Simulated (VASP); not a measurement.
Set up this calculation in VASP 6.6.1, as the native input.

```
Task                   : single point
Functional             : PBEsol
Potentials or basis    : VASP PAW PBE potentials, release 64 (Al, Ni)
Cutoff                 : 520 eV
k mesh                 : 14 × 14 × 14
Occupations            : gaussian, width 0.15 eV
Spin                   : no spin polarisation
Dipole correction      : no
Further INCAR settings : ALGO = Fast; EDIFF = 1e-07; NBANDS = 24
```

The structure of AlNi3 lies in POSCAR:

```
AlNi3
1.0
   -0.1312515858      2.6732694779      2.6732694779
    2.6732694779     -0.1312515858      2.6732694779
    2.6732694779      2.6732694779     -0.1312515858
Al Ni
1 3
Direct
    0.5000000000      0.5000000000      0.5000000000
    0.2500000000      0.2500000000      0.2500000000
    0.0000000000      0.0000000000      0.0000000000
    0.7500000000      0.7500000000      0.7500000000
```

The input as run:

INCAR

```
PREC = Accurate
ENCUT = 520
EDIFF = 1E-7
ISMEAR = 0
SIGMA = 0.15
LREAL = F
LASPH = T
NELM = 60
ALGO = Fast
ISIF = 2
LWAVE = F
LCHARG = F
GGA = PS
NBANDS = 24
```

KPOINTS

```
Automatic mesh
0
Gamma
  14 14 14
```

Potentials or basis: VASP PAW PBE potentials, release 64 (Al, Ni).

Command:

```console
$ cat potpaw_PBE.64/Al/POTCAR potpaw_PBE.64/Ni/POTCAR > POTCAR
$ mpirun -np 1 vasp_std > vasp.out
```

Results of the run:

```yaml
Pressure: 17.1 GPa
Largest_force: 0.136 eV/Å
Band_gap_on_the_k_mesh: zero (an odd number of electrons rules out a gap without spin polarisation)
```

Caveat: the cell stands under pressure; the PAW data sets were made with another functional, which shifts forces and pressure a little.

It took 3.3 min on 1 thread of Intel(R) Xeon(R) Platinum 8488C (Sapphire Rapids), with other jobs on the host, peak memory 0.34 GiB.
